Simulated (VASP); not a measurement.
Set up this calculation in VASP 6.6.1, as the native input.

```yaml
Task: single point
Functional: PBE
Potentials_or_basis: VASP PAW PBE potentials, release 64 (Ir, Rb_sv, Pb_d)
Cutoff: 520 eV
k_mesh: 4 × 4 × 5
Occupations: methfessel-paxton, width 0.0177 eV
Spin: no spin polarisation
Dipole_correction: no
Further_INCAR_settings: ALGO = Normal; EDIFF = 1e-06; NBANDS = 66
```

The structure of Rb2IrPb6 lies in POSCAR:

```
Rb2IrPb6
1.0
    3.5842400000      6.2080850000      0.0000000000
   -3.5842400000      6.2080850000      0.0000000000
    0.0000000000      0.0000000000      5.7545420000
Ir Rb Pb
1 2 6
Direct
    0.0000000000      0.0000000000      0.5000000000
    0.6667000000      0.6666000000      0.2033800000
    0.3333000000      0.3334000000      0.7966200000
    0.1565200000      0.1564800000      0.2798000000
    0.6870000000      0.1565200000      0.2798000000
    0.1564800000      0.6870000000      0.2798000000
    0.3130000000      0.8435200000      0.7202000000
    0.8435200000      0.8434800000      0.7202000000
    0.8434800000      0.3130000000      0.7202000000
```

One way to write it, as run:

INCAR

```
  PREC = Accurate
  ENCUT = 520
  EDIFF = 1E-6
  ISMEAR = 1
  SIGMA = 0.0177
  LREAL = F
  LASPH = T
  NELM = 60
  ALGO = Normal
  ISIF = 2
  LWAVE = F
  LCHARG = F
  GGA = PE
  NBANDS = 66
```

KPOINTS

```
Automatic mesh
0
Gamma
  4 4 5
```

Potentials or basis: VASP PAW PBE potentials, release 64 (Ir, Rb_sv, Pb_d).

Command:

```bash
$ cat potpaw_PBE.64/Ir/POTCAR potpaw_PBE.64/Rb_sv/POTCAR potpaw_PBE.64/Pb_d/POTCAR > POTCAR
$ mpirun -np 1 vasp_std > vasp.out
```

It gave:

The pressure is 27.8 GPa and the largest force is 8.830 eV/Å. The band gap on the k mesh is zero (an odd number of electrons rules out a gap without spin polarisation).

Caveat: the cell stands under pressure; spin-orbit coupling is left out, which moves the levels of the heavy elements; forces of over 1 eV/Å act on the atoms, so gaps and moduli don't describe the material at rest.

Wall time 14 min on 1 thread of Intel Xeon 8481C, on a shared host, peak memory 0.62 GiB.
